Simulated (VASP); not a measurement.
Ta3AsAu2O13:

```
CELL_PARAMETERS angstrom
5.24237 3.02668 4.14273
-5.24237 3.02668 4.14273
0.00000 -6.05337 4.14273
ATOMIC_POSITIONS crystal
Ta 0.23108 0.57229 0.23108
Ta 0.23108 0.23108 0.57229
Ta 0.57229 0.23108 0.23108
As 0.55878 0.55878 0.55878
Au 0.96559 0.96559 0.96559
Au 0.75105 0.75105 0.75105
O 0.40884 0.66762 0.40884
O 0.40884 0.40884 0.66762
O 0.66762 0.40884 0.40884
O 0.49726 0.01313 0.36024
O 0.36024 0.49726 0.01313
O 0.01313 0.36024 0.49726
O 0.36024 0.01313 0.49726
O 0.01313 0.49726 0.36024
O 0.49726 0.36024 0.01313
O 0.10963 0.74806 0.10963
O 0.10963 0.10963 0.74806
O 0.74806 0.10963 0.10963
O 0.30840 0.30840 0.30840
```

Base run:

| Item | Value |
| --- | --- |
| Program | VASP 6.6.1 |
| Functional | PBE |
| Potentials or basis | VASP PAW PBE potentials, release 64 (Ta_pv, As, Au, O) |
| Cutoff | 600 eV |
| k mesh | 4 × 4 × 4 |
| Occupations | fermi-dirac, width 0.05 eV |
| Spin | no spin polarisation |
| Hubbard terms | Au d U = 6.0 eV, Ta d U = 6.0 eV |

Its results: band gap on the k mesh 1.33 eV; pressure 4.1 GPa; largest force 1.298 eV/Å.

Problem. The run is repeated on the same cell with these changes: hubbard terms from Au d U = 6.0 eV, Ta d U = 6.0 eV to Au d U = 2.0 eV, Ta d U = 2.0 eV. What comes out?

Solution. Band gap on the k mesh 1.17 eV (least direct gap 1.19 eV); pressure 1.6 GPa; largest force 0.555 eV/Å.

Caveats: spin-orbit coupling is left out, which moves the levels of the heavy elements; the cell stands under pressure (at least some runs); forces of over 1 eV/Å act on the atoms, so gaps and moduli don't describe the material at rest (at least some runs).

A k mesh can miss the band edges.

Of two timed runs behind this (PBE+U single point; inputs of 19 atoms), the shorter needed 8 min of wall time and the longer 23 min, on one MPI rank of AMD EPYC 9R45 (Zen 5) or virtual AMD Turin. Launch command: `mpirun -np 1 vasp_std > vasp.out`. The hosts were shared, so the times are rough.
